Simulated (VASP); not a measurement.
The system is Rh.

```xyz
1
Lattice="0.0000 1.9153 1.9153 1.9153 0.0000 1.9153 1.9153 1.9153 0.0000" Properties=species:S:1:pos:R:3 pbc="T T T"
Rh    0.0000    0.0000    0.0000
```

Base run:

```yaml
Program: VASP 6.6.1
Functional: PBE
Potentials_or_basis: VASP PAW PBE potentials, release 64 (Rh_pv)
Cutoff: 520 eV
k_mesh: 16 × 16 × 16
Occupations: fermi-dirac, width 0.05 eV
Spin: no spin polarisation
```

Its results: pressure 0.0 GPa.

Problem. The run is repeated on the same cell with these changes: functional from PBE to LDA; potentials or basis from VASP PAW PBE potentials, release 64 (Rh_pv) to VASP PAW LDA potentials, release 64 (Rh_pv). What comes out?

Solution. Pressure -15.7 GPa.

Run times: of two timed runs behind this, the shorter needed 17 s of wall time and the longer 21 s, on one MPI rank of Intel Xeon Platinum 8259CL (Skylake/Cascade Lake). The hosts were shared with other jobs.
